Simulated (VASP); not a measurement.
Wanted: the native input for a VASP 6.6.1 run.

```
Task                    : density of states
Functional              : PBE
Potentials or basis     : VASP PAW PBE potentials, release 64 (Yb, Mn_pv, H)
Cutoff                  : 520 eV
k mesh                  : 4 × 4 × 5
Occupations             : fermi-dirac, width 0.1 eV
Spin                    : collinear spin, ferrimagnetic start
Starting moments        : [0.01, 0.01, 1.0, -0.01, -0.01, -0.01, -0.01, -0.01, -0.01] μB
Dipole correction       : no
k mesh for the DOS      : 6 × 6 × 8
Occupations for the DOS : tetrahedron
Further INCAR settings  : ALGO = Normal; EDIFF = 1e-06; NBANDS = 48
```

Yb2MnH6:

```
Yb Mn H
1.0
     5.15783    0.00000    0.00000
    -2.57892    4.46682    0.00000
     0.00000    0.00000    3.84094
Yb Mn H
2 1 6
Cartesian
  -0.0003 2.9780 1.0144
  2.5792 1.4888 2.8265
  0.0000 0.0000 0.0000
  3.7815 0.7946 0.9333
  2.5789 2.8775 0.9333
  1.3764 0.7946 0.9333
  -1.2025 3.6722 2.9076
  1.2025 3.6722 2.9076
  0.0000 1.5893 2.9076
```

These files were run (other wordings do the same):

POSCAR

```
Yb2MnH6
1.0
    5.1578329800      0.0000000000      0.0000000000
   -2.5789164900      4.4668172400      0.0000000000
    0.0000000000      0.0000000000      3.8409393400
Yb Mn H
2 1 6
Direct
    0.3333000000      0.6667000000      0.2641000000
    0.6667000000      0.3333000000      0.7359000000
    0.0000000000      0.0000000000      0.0000000000
    0.8221000000      0.1779000000      0.2430000000
    0.8221000000      0.6442000000      0.2430000000
    0.3558000000      0.1779000000      0.2430000000
    0.1779000000      0.8221000000      0.7570000000
    0.6442000000      0.8221000000      0.7570000000
    0.1779000000      0.3558000000      0.7570000000
```

INCAR.step1

```
ALGO = Normal
EDIFF = 1E-6
ENCUT = 520
GGA = PE
ISIF = 2
ISMEAR = -1
ISPIN = 2
LASPH = True
LCHARG = True
LMAXMIX = 6
LREAL = False
LWAVE = False
MAGMOM = 0.01 0.01 1 -0.01 -0.01 -0.01 -0.01 -0.01 -0.01
NBANDS = 48
NELM = 150
PREC = Accurate
SIGMA = 0.1
```

KPOINTS.step1

```
k-points
0
Gamma
  4 4 5
```

INCAR.step2

```
ALGO = Normal
EDIFF = 1E-6
ENCUT = 520
GGA = PE
ICHARG = 11
ISIF = 2
ISMEAR = -5
ISPIN = 2
LASPH = True
LCHARG = False
LMAXMIX = 6
LORBIT = 11
LREAL = False
LWAVE = False
MAGMOM = 0.01 0.01 1 -0.01 -0.01 -0.01 -0.01 -0.01 -0.01
NBANDS = 48
NEDOS = 1001
NELM = 150
PREC = Accurate
SIGMA = 0.1
```

KPOINTS.step2

```
k-points
0
Gamma
  6 6 8
```

Potentials or basis: VASP PAW PBE potentials, release 64 (Yb, Mn_pv, H).

Command:

```sh
$ cat potpaw_PBE.64/Yb/POTCAR potpaw_PBE.64/Mn_pv/POTCAR potpaw_PBE.64/H/POTCAR > POTCAR
$ cp INCAR.step1 INCAR
$ cp KPOINTS.step1 KPOINTS
$ mpirun -np 1 vasp_std > vasp.out
$ cp INCAR.step2 INCAR
$ cp KPOINTS.step2 KPOINTS
$ mpirun -np 1 vasp_std > vasp.out
```

Results of the run:

```json
{
 "Net moment": "1.04 μB per cell",
 "Site moments": "Yb -0.02; Mn +1.08; H -0.01 μB",
 "Valence electrons inside the program's atomic spheres": "Yb 22.20; Mn 11.53; H 0.53"
}
```

Caveat: spin-orbit coupling is left out, which moves the levels of the heavy elements; without U or exact exchange the f levels are misplaced, which can close gaps and shift moments and volumes.

Wall time 25 min on 1 thread of Intel(R) Xeon(R) 6975P-C (Granite Rapids), on a shared host, peak memory 0.67 GiB.
